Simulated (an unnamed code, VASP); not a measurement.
Mg7Se in VASP and in the unnamed code

Contents of INCAR:

```
PREC = Accurate ; ENCUT = 600
EDIFF = 1E-6 ; ISMEAR = 0
SIGMA = 0.1 ; LREAL = False
LASPH = True ; NELM = 100
ALGO = Normal ; ISIF = 3
LWAVE = False ; LCHARG = False
GGA = PE ; IBRION = 2
NSW = 100 ; EDIFFG = -0.01
```

File KPOINTS:

```
regular mesh
0
Gamma
  6 6 6
```

POSCAR

```
Mg7Se
1.0
    0.0000000000      4.4739238397      4.4739238397
    4.4739238397      0.0000000000      4.4739238397
    4.4739238397      4.4739238397      0.0000000000
Mg Se
7 1
Direct
    0.0000000000      0.0000000000      0.5000000000
    0.5000000000      0.0000000000      0.5000000000
    0.0000000000      0.5000000000      0.5000000000
    0.5000000000      0.5000000000      0.0000000000
    0.0000000000      0.5000000000      0.0000000000
    0.5000000000      0.0000000000      0.0000000000
    0.5000000000      0.5000000000      0.5000000000
    0.0000000000      0.0000000000      0.0000000000
```

Input for the unnamed code:

```yaml
crystal:
  lattice:
    - [0.0, 4.4739238397, 4.4739238397]
    - [4.4739238397, 0.0, 4.4739238397]
    - [4.4739238397, 4.4739238397, 0.0]
  atoms:
    - { symbol: Mg, position: [0.0, 0.0, 0.5] }
    - { symbol: Mg, position: [0.5, 0.0, 0.5] }
    - { symbol: Mg, position: [0.0, 0.5, 0.5] }
    - { symbol: Mg, position: [0.5, 0.5, 0.0] }
    - { symbol: Mg, position: [0.0, 0.5, 0.0] }
    - { symbol: Mg, position: [0.5, 0.0, 0.0] }
    - { symbol: Mg, position: [0.5, 0.5, 0.5] }
    - { symbol: Se, position: [0.0, 0.0, 0.0] }
basis:
  ecutwfc: 420
kpoints:
  mp_grid: { grid: [6, 6, 6] }
hamiltonian:
  xc: pbe
scf:
  occupations: { method: gaussian, width: 0.1 }
output:
  forces: true
  stress: true
  eigenvalues: true
  write_density: true
  write_potential: true
  elf: true
  volumetric_format: npy
relax:
  adjacent_minimum: "off"
  f_tol: 0.01
  max_steps: 80
  cell: { stress_tol: 0.05 }
```

Change from the starting cell: species swapped into the Zn7Mo type (Fm-3m, No. 225).

Alike in both runs: task relaxation of cell and atoms; functional PBE; k mesh 6 × 6 × 6; occupations gaussian, width 0.1 eV; no spin polarisation.

|  | VASP | unnamed code |
| --- | --- | --- |
| version | VASP 6.6.1 | unnamed code |
| potentials or method | VASP PAW PBE potentials, release 64 (Mg, Se) | scalar-relativistic, plane waves, PAW |
| plane-wave cutoff (eV) | 600 | 420 |
| valence electrons in the cell | 20 | 86 |

The unnamed code gave:

```
gap on the k mesh at the Fermi level, each at its own relaxed structure (eV)  : none
relaxed volume (Å³/atom)                                                      : 22.32
relaxed length of the cell vector where the two differ most in proportion (Å) : 6.321
```

Question: Estimate VASP's values.

Answer: gap on the k mesh at the Fermi level, each at its own relaxed structure (eV): none; relaxed volume (Å³/atom): 22.28; relaxed length of the cell vector where the two differ most in proportion (Å): 6.317.

A gap of «none» marks a metal or a gap that the smearing closes. VASP's potentials hold 20 valence electrons a cell and the unnamed code's 86, so a difference there can come from the potentials and not from the codes.

Cost of the runs:

- unnamed code: 11 s of wall time on 1 thread of an Intel Xeon 6975P-C (Granite Rapids), started by `dft run input.yaml --threads 1 --pin off --max-ram 2560MiB --backend cpu --events-out ev --progress --plain --runs-dir out`.

Each run was timed once on a host shared with other jobs, which can slow it. The unnamed code's time covers its whole relaxation, of 3 steps. The unnamed code was a development build. These times show the scale of the cost.
